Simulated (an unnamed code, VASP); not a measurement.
One calculation of GeB4P, two programs

The input INCAR:

```
ALGO     = Normal         # electronic algorithm
EDIFF    = 1E-6           # SCF threshold, eV
ENCUT    = 520            # plane-wave cutoff, eV
GGA      = PE             # functional
ISIF     = 2              # what is computed and relaxed
ISMEAR   = 0              # smearing method
LASPH    = T              # aspherical terms in the spheres
LCHARG   = F              # write CHGCAR
LREAL    = F              # projectors in reciprocal space
LWAVE    = F              # write WAVECAR
NBANDS   = 24             # bands
NELM     = 60             # most SCF steps
PREC     = Accurate       # precision mode
SIGMA    = 0.1            # smearing width, eV
```

File KPOINTS:

```
k-points
0
Gamma
  4 4 4
```

The input POSCAR:

```
GeB4P
1.0
    0.0000000000      4.1469720200      4.1469720200
    4.1469720200      0.0000000000      4.1469720200
    4.1469720200      4.1469720200      0.0000000000
Ge B P
1 4 1
Direct
    0.0000000000      0.0000000000      0.0000000000
    0.3657349900      0.3657349900      0.3657349900
    0.3657349900      0.3657349900      0.9027950200
    0.3657349900      0.9027950200      0.3657349900
    0.9027950200      0.3657349900      0.3657349900
    0.5000000000      0.5000000000      0.5000000000
```

Input for the unnamed code:

```yaml
crystal:
  lattice:
    - [0.0, 4.14697202, 4.14697202]
    - [4.14697202, 0.0, 4.14697202]
    - [4.14697202, 4.14697202, 0.0]
  atoms:
    - { symbol: Ge, position: [0.0, 0.0, 0.0] }
    - { symbol: B, position: [0.36573499, 0.36573499, 0.36573499] }
    - { symbol: B, position: [0.36573499, 0.36573499, 0.90279502] }
    - { symbol: B, position: [0.36573499, 0.90279502, 0.36573499] }
    - { symbol: B, position: [0.90279502, 0.36573499, 0.36573499] }
    - { symbol: P, position: [0.5, 0.5, 0.5] }
basis:
  ecutwfc: 420
kpoints:
  mp_grid: { grid: [4, 4, 4] }
hamiltonian:
  xc: pbe
scf:
  occupations: { method: gaussian, width: 0.1 }
  lower_state_search: "off"
output:
  forces: true
  stress: true
  eigenvalues: true
```

Alike in both runs: task single point; functional PBE; k mesh 4 × 4 × 4; occupations gaussian, width 0.1 eV; no spin polarisation.

|  | VASP | unnamed code |
| --- | --- | --- |
| version | VASP 6.6.1 | unnamed code |
| potentials or method | VASP PAW PBE potentials, release 64 (Ge_d, B, P) | scalar-relativistic, plane waves, PAW |
| plane-wave cutoff (eV) | 520 | 420 |
| valence electrons in the cell | 31 | 31 |

|  | VASP | unnamed code | unnamed code less VASP |
| --- | --- | --- | --- |
| gap on the k mesh at the Fermi level (eV) | none | none | - |
| pressure (GPa) | -13.2 | -13.1 | +0.07 |
| rms of the force components (eV/Å) | 1.323 | 1.328 | +0.0052 |

Atom by atom the forces differ by 0.005 eV/Å (rms over components). A gap of «none» marks a metal or a gap that the smearing closes. The functional is the same, so the differences come from potentials, cutoffs and numerics.

Cost of the runs:

- unnamed code: 3.4 s of wall time on 1 thread of an Arm Neoverse V1, started by `dft run input.yaml --threads 1 --pin off --max-ram 2560MiB --backend cpu --events-out ev --progress --plain --runs-dir out`.

Each run was timed once on a shared host, so it is rough. A time includes anything else that the run computed. The unnamed code was a development build.
